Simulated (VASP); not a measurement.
Here is a VASP 6.6.1 calculation.

INCAR

```
SYSTEM = Al6N6O
PREC = Accurate
ENCUT = 520
EDIFF = 1E-6
ISMEAR = 0
SIGMA = 0.05
LREAL = .FALSE.
LASPH = .TRUE.
NELM = 120
ALGO = Normal
ISIF = 2
LWAVE = .FALSE.
LCHARG = .FALSE.
NELECT = 56.0
NBANDS = 39
GGA_COMPAT = .FALSE.
```

File KPOINTS:

```
Automatic mesh
0
G
  6 6 4
  0 0 0
```

Contents of POSCAR:

```
Al6N6O
1.0
   -4.6329859423     -2.6748556809      0.0000000000
   -4.6329859423      2.6748556809      0.0000000000
   -3.0886572949      0.0000000000     -4.9430255845
Al N O
6 6 1
Direct
    0.3338353479      0.0005020146      0.9984939562
    0.0005020146      0.6671686813      0.9984939562
    0.6671686813      0.3338353479      0.9984939562
    0.5005020146      0.8338353479      0.4984939562
    0.1671686813      0.5005020146      0.4984939562
    0.8338353479      0.1671686813      0.4984939562
    0.4611646521      0.1278313187      0.6165060438
    0.1278313187      0.7944979854      0.6165060438
    0.7944979854      0.4611646521      0.6165060438
    0.6278313187      0.9611646521      0.1165060438
    0.2944979854      0.6278313187      0.1165060438
    0.9611646521      0.2944979854      0.1165060438
    0.4171108688      0.2921686813      0.8734939562
```

Potentials or basis: VASP PAW LDA potentials, release 64 (Al, N, O).

Launch:

```bash
$ cat potpaw_LDA.64/Al/POTCAR potpaw_LDA.64/N/POTCAR potpaw_LDA.64/O/POTCAR > POTCAR
$ mpirun -np 1 vasp_std > vasp.out
```

Estimate the largest force.

10.704 eV/Å.

Forces on the atoms (eV/Å):
```
Al   2.086 -0.772 -1.158
Al   0.215 -2.026  0.104
Al   2.605  0.887  0.545
Al   0.021 -0.581  0.714
Al  -0.267 -0.482 -0.208
Al   0.269  1.191 -0.623
N    5.485 -1.950  4.507
N   -0.144  1.789  0.827
N   -3.005 -1.339  1.411
N   -0.280 -7.046 -5.050
N   -2.010  1.132 -1.067
N    2.868  2.308 -2.371
O   -7.844  6.888  2.369
```

Caveat: the cell carries a net charge on a neutralising background, which shifts energy and pressure.

The LDA single point behind this (13 atoms in its input) took 6.7 min of wall time on one MPI rank of virtual AMD Turin. The host was shared, so the time is rough.
